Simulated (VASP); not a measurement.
# BN (P6_3mc) in VASP: relaxation of cell and atoms with PBE

Aim: the relaxation of cell and atoms of BN with PBE.

Program: VASP 6.6.1. These are calculated values, not measurements. Logs are shortened: lines on timing, memory, paths and dates and some standing lists are left out, and cuts for length are marked.

**1. The cell of the first run**

Symmetry: P6_3mc, No. 186, hexagonal system. Conventional cell: a = 2.554 Å, b = 2.554 Å, c = 4.227 Å, α = 90.00°, β = 90.00°, γ = 120.00°. Within 2.1 Å of B (site symmetry 3m) lie 4 N at 1.57 to 1.58 Å. Within 2.1 Å of N (site symmetry 3m) lie 4 B at 1.57 to 1.58 Å.

**2. Relaxation of cell and atoms, PBE**

Contents of INCAR:

```
PREC = Accurate
ENCUT = 600
EDIFF = 1E-7
ISMEAR = 0
SIGMA = 0.02
LREAL = F
LASPH = T
NELM = 120
ALGO = Normal
ISIF = 3
LWAVE = F
LCHARG = F
GGA = PE
IBRION = 2
NSW = 100
EDIFFG = -0.002
GGA_COMPAT = F
NELMIN = 4
```

Contents of KPOINTS:

```
Automatic mesh
0
Gamma
  12 12 6
```

Contents of POSCAR:

```
BN
1.0
    2.5539396000      0.0000000000      0.0000000000
   -1.2769698000      2.2117765700      0.0000000000
    0.0000000000      0.0000000000      4.2268550000
B N
2 2
Direct
    0.6666666700      0.3333333300      0.9997240000
    0.3333333300      0.6666666700      0.4997240000
    0.6666666700      0.3333333300      0.6252760000
    0.3333333300      0.6666666700      0.1252760000
```

Potentials or basis: VASP PAW PBE potentials, release 64 (B, N).

Command:

```console
> cat potpaw_PBE.64/B/POTCAR potpaw_PBE.64/N/POTCAR > POTCAR
> mpirun -np 1 vasp_std > vasp.out
```

OUTCAR:

```text
PREC = Accurate
   ENCUT = 600
   EDIFF = 1E-7
   ISMEAR = 0
   LREAL = F
   LASPH = T
   NELM = 120
   ISIF = 3
   GGA = PE
   IBRION = 2
   NSW = 100
   EDIFFG = -0.002
   NELMIN = 4

 ion  position               nearest neighbor table
   1  0.667  0.333  1.000-   4 1.57   4 1.57   4 1.57   3 1.58
   2  0.333  0.667  0.500-   3 1.57   3 1.57   3 1.57   4 1.58
   3  0.667  0.333  0.625-   2 1.57   2 1.57   2 1.57   1 1.58
   4  0.333  0.667  0.125-   1 1.57   1 1.57   1 1.57   2 1.58

  LATTYP: Found a hexagonal cell.
 ALAT       =     2.5539396000
 C/A-ratio  =     1.6550332670

  Lattice vectors:

 A1 = (   2.5539396000,   0.0000000000,   0.0000000000)
 A2 = (  -1.2769698000,   2.2117765700,   0.0000000000)
 A3 = (   0.0000000000,   0.0000000000,   4.2268550000)

Analysis of symmetry for initial positions (statically):
=====================================================================
 Subroutine PRICEL returns:
 Original cell was already a primitive cell.

 Routine SETGRP: Setting up the symmetry group for a
 hexagonal supercell.

 Subroutine GETGRP returns: Found 12 space group operations
 (whereof  6 operations were pure point group operations)
 out of a pool of 24 trial point group operations.

The static configuration has the point symmetry C_3v.
 The point group associated with its full space group is C_6v.

Analysis of symmetry for dynamics (positions and initial velocities):
=====================================================================
 Subroutine PRICEL returns:
 Original cell was already a primitive cell.

 Routine SETGRP: Setting up the symmetry group for a
 hexagonal supercell.

 Subroutine GETGRP returns: Found 12 space group operations
 (whereof  6 operations were pure point group operations)
 out of a pool of 24 trial point group operations.

The dynamic configuration has the point symmetry C_3v.
 The point group associated with its full space group is C_6v.

 Subroutine INISYM returns: Found 12 space group operations
 (whereof  6 operations are pure point group operations),
 and found     1 'primitive' translations

----------------------------------------------------------------------------------------

                                     Primitive cell
[... 111 lines left out ...]
   EFERMI_NEDOS =   21; number of points for ismear=-14 and -15
   IALGO  =     38    algorithm
   IMIX   =      4    mixing-type and parameters
     AMIX     =   0.40;   BMIX     =  1.00
     AMIX_MAG =   1.60;   BMIX_MAG =  1.00
  volume/ion in A,a.u.               =       5.97        40.28
  Fermi-wavevector in a.u.,A,eV,Ry     =   1.432600  2.707222 27.923836  2.052344
  Thomas-Fermi vector in A             =   2.552210
   LORBIT       =      0    0 simple, 1 ext, 2 COOP (PROOUT), +10 PAW based schemes
   GGA     = PE    functional components
   LHFCALC =     F    Hartree Fock is set to
   AEXX    =    0.0000 exact exchange contribution
   IVDW    =     0    specifies the selected vdW correction
   LEPSILON=     F    determine dielectric tensor
   LRPA    =     F    only Hartree local field effects (RPA)
 conjugate gradient relaxation of ions
 non-spin polarized calculation
 Gauss-broadening in eV      SIGMA  =   0.02
  energy-cutoff  :      600.00
  volume of cell :       23.88
 maximum number of plane-waves:       807
   NGX = 11   NGY = 11   NGZ = 17

--------------------------------------- Ionic step        1  -------------------------------------------

 number of electron      16.0000003 magnetization

 Free energy of the ion-electron system (eV)
  ---------------------------------------------------
  ext. energy  EPLUGINS =         0.00000000
  ---------------------------------------------------
  free energy    TOTEN  =       -34.83987560 eV

  energy without entropy =      -34.83987560  energy(sigma->0) =      -34.83987560

------------------------ aborting loop because EDIFF is reached ----------------------------------------

  FORCE on cell =-STRESS in cart. coord.  units (eV):
  Direction    XX          YY          ZZ          XY          YZ          ZX
  --------------------------------------------------------------------------------------
  -------------------------------------------------------------------------------------
  Total        0.0253201      0.0253201     -0.0883671      0.0000000      0.0000000      0.0000000
  in kB        1.6990546      1.6990546     -5.9296908      0.0000000      0.0000000      0.0000000
  external PRESSURE =      -0.8438605 kB  Pullay stress =       0.0000000 kB
[... 177 lines left out ...]
--------------------------------------- Ionic step        6  -------------------------------------------

 number of electron      16.0000003 magnetization

 Free energy of the ion-electron system (eV)
  ---------------------------------------------------
  ext. energy  EPLUGINS =         0.00000000
  ---------------------------------------------------
  free energy    TOTEN  =       -34.83991703 eV

  energy without entropy =      -34.83991703  energy(sigma->0) =      -34.83991703

 E-fermi :   7.5789     XC(G=0): -12.7621

 val. band max:        7.4305923622   @ k =   0.0000   0.0000   0.0000
 cond. band min:      12.6394795326   @ k =   0.3333   0.3333   0.0000
 fundamental gap:      5.2088871705
 Fermi energy:         7.5789176078

 k-point     1 :       0.0000    0.0000    0.0000
  band No.  band energies     occupation
      1     -12.8572      2.00000
      2      -8.7496      2.00000
      3      -3.3906      2.00000
      4       5.3270      2.00000
      5       5.3270      2.00000
      6       7.1676      2.00000
      7       7.4306      2.00000
      8       7.4306      2.00000
      9      15.7631      0.00000
     10      15.7631      0.00000
     11      15.9843      0.00000
     12      16.8376      0.00000
[... 331 lines left out ...]
 k-point    24 :       0.3333    0.0000    0.1667
  band No.  band energies     occupation
      1     -10.4357      2.00000
      2      -7.7135      2.00000
      3      -1.3128      2.00000
      4       0.1266      2.00000
      5       1.4980      2.00000
      6       3.1788      2.00000
      7       4.9672      2.00000
      8       5.5453      2.00000
      9      14.2637      0.00000
     10      15.7272      0.00000
     11      18.2952      0.00000
     12      18.3634      0.00000

 [... further k-points ...]

------------------------ aborting loop because EDIFF is reached ----------------------------------------

  FORCE on cell =-STRESS in cart. coord.  units (eV):
  Direction    XX          YY          ZZ          XY          YZ          ZX
  --------------------------------------------------------------------------------------
  -------------------------------------------------------------------------------------
  Total        0.0005038      0.0005038     -0.0010970      0.0000000      0.0000000      0.0000000
  in kB        0.0338151      0.0338151     -0.0736259      0.0000000      0.0000000      0.0000000
  external PRESSURE =      -0.0019986 kB  Pullay stress =       0.0000000 kB
[... 19 lines left out ...]
  FREE ENERGIE OF THE ION-ELECTRON SYSTEM (eV)
  ---------------------------------------------------
  free  energy   TOTEN  =       -34.8399170315 eV

  energy  without entropy=      -34.8399170315  energy(sigma->0) =      -34.83991703

 reached required accuracy - stopping structural energy minimisation
```

CONTCAR:

```text
BN
   1.00000000000000
     2.5544413058291275    0.0000000000000000    0.0000000000000000
    -1.2772206529145638    2.2122110599912879    0.0000000000000000
     0.0000000000000000    0.0000000000000000    4.2243142000745113
  B               N
     2     2
Direct
     0.6666666699999979    0.3333333300000021    0.9997986121405379
     0.3333333300000021    0.6666666699999979    0.4997986121405379
     0.6666666699999979    0.3333333300000021    0.6252013878594621
     0.3333333300000021    0.6666666699999979    0.1252013878594620

  0.00000000E+00  0.00000000E+00  0.00000000E+00
  0.00000000E+00  0.00000000E+00  0.00000000E+00
  0.00000000E+00  0.00000000E+00  0.00000000E+00
  0.00000000E+00  0.00000000E+00  0.00000000E+00
```

Run time: 68 s. Hardware: 1 thread of Intel Xeon 8481C, shared host; peak memory 0.15 GiB.

What came out:

```yaml
Free_energy: -34.8399 eV
Relaxed_volume: 5.97 Å³/atom
Relaxed_cell: a = 2.554 Å, b = 2.554 Å, c = 4.224 Å, α = 90.00°, β = 90.00°, γ = 120.00°
Space_group_after_relaxing_to_0.1_Å: P6_3mc (No. 186)
Energy_gained_by_relaxing: 0.0 meV/atom
Ionic_steps: 6
Pressure_after_relaxing: 0.0 GPa
Band_gap_on_the_k_mesh: 5.21 eV (least direct gap 8.24 eV)
```

Final structure:
```yaml
crystal:
  lattice:
    - [2.55444, 0.00000, 0.00000]
    - [-1.27722, 2.21221, 0.00000]
    - [0.00000, 0.00000, 4.22431]
  atoms:
    - { symbol: B, position: [0.66667, 0.33333, 0.99980] }
    - { symbol: B, position: [0.33333, 0.66667, 0.49980] }
    - { symbol: N, position: [0.66667, 0.33333, 0.62520] }
    - { symbol: N, position: [0.33333, 0.66667, 0.12520] }
```

A k mesh can miss the band edges.
